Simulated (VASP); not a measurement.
A run of VASP 6.6.1 is set up as follows.

File INCAR:

```
SYSTEM = W2AuN3
  ALGO = Normal
  EDIFF = 1E-6
  ENCUT = 700
  GGA = PE
  GGA_COMPAT = .False.
  ISIF = 2
  ISMEAR = 0
  LASPH = .True.
  LCHARG = .False.
  LREAL = .False.
  LWAVE = .False.
  NBANDS = 40
  NELM = 120
  PREC = Accurate
  SIGMA = 0.15
```

KPOINTS

```
k-points
0
Gamma
  3 3 3
  0 0 0
```

POSCAR

```
W2AuN3
1.0
    5.0626402239      0.0000000033      0.0000000000
   -2.5313201148      4.3843750425      0.0000000000
    0.0000000000      0.0000000000      3.8497271734
W Au N
2 1 3
Direct
    0.3333333333      0.6666666667      0.5000000000
    0.6666666667      0.3333333333      0.5000000000
    0.0000000000      0.0000000000      0.5000000000
    0.3333333333      0.6666666667      0.0000000000
    0.6666666667      0.3333333333      0.0000000000
    0.0000000000      0.0000000000      0.0000000000
```

Potentials or basis: VASP PAW PBE potentials, release 64 (W_sv, Au_sv_GW, N).

Command:

```console
$ cat potpaw_PBE.64/W_sv/POTCAR potpaw_PBE.64/Au_sv_GW/POTCAR potpaw_PBE.64/N/POTCAR > POTCAR
$ mpirun -np 1 vasp_std > vasp.out
```

Question: Estimate the pressure.

Answer: 0.7 GPa.

Question: Estimate the band gap on the k mesh.

Answer: Zero (bands 31 and 32 overlap by 0.24 eV).

Stress tensor (GPa, compression positive):
```
0.46 0.00 0.00
0.00 0.46 0.00
0.00 0.00 1.28
```

Caveat: the k points lie up to 0.54 Å⁻¹ apart; spin-orbit coupling is left out, which moves the levels of the heavy elements.

Run time: the PBE single point behind this (6 atoms in its input) took 60 s (wall time) on one MPI rank of Intel Xeon Platinum 8488C (Sapphire Rapids). The host was shared, so the time is rough.
